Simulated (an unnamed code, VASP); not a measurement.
# BN: VASP beside the unnamed code

```
B N
1.0
     2.52829    0.00000    0.00000
    -1.26415    2.18957    0.00000
     0.00000    0.00000    6.44235
B N
2 2
Direct
  0.33333 0.66667 0.25000
  0.66667 0.33333 0.75000
  0.33333 0.66667 0.75000
  0.66667 0.33333 0.25000
```

Alike in both runs: task single point; functional LDA; k mesh 12 × 12 × 4; occupations gaussian, width 0.05 eV; no spin polarisation.

|  | VASP | unnamed code |
| --- | --- | --- |
| version | VASP 6.6.1 | unnamed code |
| potentials or method | VASP PAW LDA potentials, release 64 (B, N), cutoff 520 eV | scalar-relativistic, plane waves, PAW |
| valence electrons in the cell | 16 | 16 |

The unnamed code gave:

```
gap on the k mesh at the Fermi level (eV)                     : 3.96
least direct gap on the mesh (eV)                             : 4.33
pressure (GPa)                                                : -11.3
traceless stress, the component that is largest in VASP (GPa) : 11.42
```

Q: Which values does VASP return?

A: gap on the k mesh at the Fermi level (eV): 3.95; least direct gap on the mesh (eV): 4.32; pressure (GPa): -10.7; traceless stress, the component that is largest in VASP (GPa): 10.66.

LDA's correlation is that of Perdew and Zunger in VASP and of Perdew and Wang (1992) in the unnamed code.

How long it took:

- unnamed code: 1.1 s of wall time on 1 thread of an Intel Xeon 6975P-C (Granite Rapids), started by `dft run input.yaml --threads 1 --pin off --max-ram 2048MiB --backend cpu --events-out ev --progress --plain --runs-dir out`.

Each time is that of a single run on a host shared with other jobs, which can slow it. A run may also have computed things that aren't shown. The unnamed code was a development build.
